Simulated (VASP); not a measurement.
Write the native input for VASP 6.6.1 that does the following.

```
Task                   : single point
Functional             : LDA
Potentials or basis    : VASP PAW LDA potentials, release 64 (Ti_sv, Nb_sv)
Cutoff                 : 590 eV
k mesh                 : 12 × 12 × 12
Occupations            : gaussian, width 0.15 eV
Spin                   : no spin polarisation
Dipole correction      : no
Second try             : not_converged
Further INCAR settings : ALGO = All; EDIFF = 1e-06; NBANDS = 32
```

The structure of Ti3Nb lies in POSCAR:

```
Ti3Nb
1.0
    3.8281304077      0.0000000000      0.0000000000
    0.0000000000      3.8281304077      0.0000000000
    0.0000000000      0.0000000000      4.2310915033
Ti Nb
3 1
Direct
    0.0000000000      0.5000000000      0.5000000000
    0.5000000000      0.0000000000      0.5000000000
    0.5000000000      0.5000000000      0.0000000000
    0.0000000000      0.0000000000      0.0000000000
```

This cell differs from its parent crystal: strain -0.050 along x and y, +0.050 along z.

One way to write it, as run:

INCAR

```
ALGO = All
EDIFF = 1E-6
ENCUT = 590
GGA = CA
GGA_COMPAT = False
ISEARCH = 1
ISIF = 2
ISMEAR = 0
KPAR = 4
LASPH = True
LCHARG = False
LREAL = False
LWAVE = False
NBANDS = 32
NELM = 300
PREC = Accurate
SIGMA = 0.15
```

KPOINTS

```
k-points
0
Gamma
  12 12 12
```

Potentials or basis: VASP PAW LDA potentials, release 64 (Ti_sv, Nb_sv).

Launch:

```sh
$ cat potpaw_LDA.64/Ti_sv/POTCAR potpaw_LDA.64/Nb_sv/POTCAR > POTCAR
$ mpirun -np 4 vasp_std > vasp.out
```

Results of the run:

```yaml
Pressure: 7.5 GPa
Band_gap_on_the_k_mesh: zero (an odd number of electrons rules out a gap without spin polarisation)
```

Caveat: the cell differs from its parent crystal (strain -0.050 along x and y, +0.050 along z); the cell stands under pressure.

Run time: 2 min on 4 MPI ranks on Intel(R) Xeon(R) 6975P-C (Granite Rapids) (shared host), peak memory 0.86 GiB a rank.
